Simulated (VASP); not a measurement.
A run of VASP 6.6.1 is set up as follows.

The input INCAR:

```
SYSTEM = PbC
PREC = Accurate
ENCUT = 600
EDIFF = 1E-6
ISMEAR = 0
SIGMA = 0.2
LREAL = .FALSE.
LASPH = .TRUE.
NELM = 120
ALGO = Normal
ISIF = 2
LWAVE = .FALSE.
LCHARG = .FALSE.
GGA = PE
NBANDS = 16
GGA_COMPAT = .FALSE.
```

File KPOINTS:

```
Automatic mesh
0
G
  7 7 4
  0 0 0
```

File POSCAR:

```
PbC
1.0
    3.2235041972      0.0000000000      0.0000000000
   -1.6117520986      2.7916365240      0.0000000000
    0.0000000000      0.0000000000      4.7436800763
Pb C
1 1
Direct
    0.0000000000      0.0000000000      0.0157239992
    0.0000000000      0.0000000000      0.5157472708
```

Potentials or basis: VASP PAW PBE potentials, release 64 (Pb_d, C).

Launch:

```console
$ cat potpaw_PBE.64/Pb_d/POTCAR potpaw_PBE.64/C/POTCAR > POTCAR
$ mpirun -np 1 vasp_std > vasp.out
```

Question: Estimate the band gap on the k mesh.

Answer: Zero (bands 9 and 10 overlap by 3.49 eV).

Question: What does it give for the pressure?

Answer: 0.1 GPa.

Stress tensor (GPa, compression positive):
```
 0.20  0.00  0.00
 0.00  0.20  0.00
 0.00  0.00 -0.22
```

Caveat: spin-orbit coupling is left out, which moves the levels of the heavy elements.

Cost: the PBE single point behind this (2 atoms in its input) took 18 s on one MPI rank of Intel Xeon (Emerald Rapids). The host was shared, so the time is rough.
